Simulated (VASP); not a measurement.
WCSe2O, 5 atoms in the cell. The cell holds a slab with vacuum, 5 atoms: a = 3.286 Å, b = 3.286 Å, c = 20.019 Å, α = 90.00°, β = 90.00°, γ = 120.00°. 

```yaml
Program: VASP 6.6.1
Task: relaxation of the atoms
Functional: PBE
Dispersion: D3(BJ)
Potentials_or_basis: VASP PAW PBE potentials, release 64 (W_sv, Se, C, O)
Cutoff: 520 eV
k_mesh: 9 × 9 × 1
Occupations: gaussian, width 0.05 eV
Spin: no spin polarisation
Dipole_correction: yes
Atoms_held_fixed_from_0: "[0, 1, 2]"
Further_INCAR_settings: ALGO = Normal; EDIFF = 1e-07; NELMDL = -8; IBRION = 2; EDIFFG = -0.025; NSW = 36
Atoms_held_along_some_axes_from_0: atom 3 along a and b; atom 4 along a and b
```

Potentials or basis: VASP PAW PBE potentials, release 64 (W_sv, Se, C, O).

Run with:

```console
$ cat potpaw_PBE.64/W_sv/POTCAR potpaw_PBE.64/Se/POTCAR potpaw_PBE.64/C/POTCAR potpaw_PBE.64/O/POTCAR > POTCAR
$ mpirun -np 1 vasp_std > vasp.out
```

Hardware: 1 thread of Intel Xeon 8259CL, with other jobs on the host.

Task: How long does it take, and how much memory?

Result: Run time: 72 min on 1 thread of Intel Xeon 8259CL (shared host), peak memory 0.36 GiB. Counts: scf iterations 352, k points 25, ion steps 29.
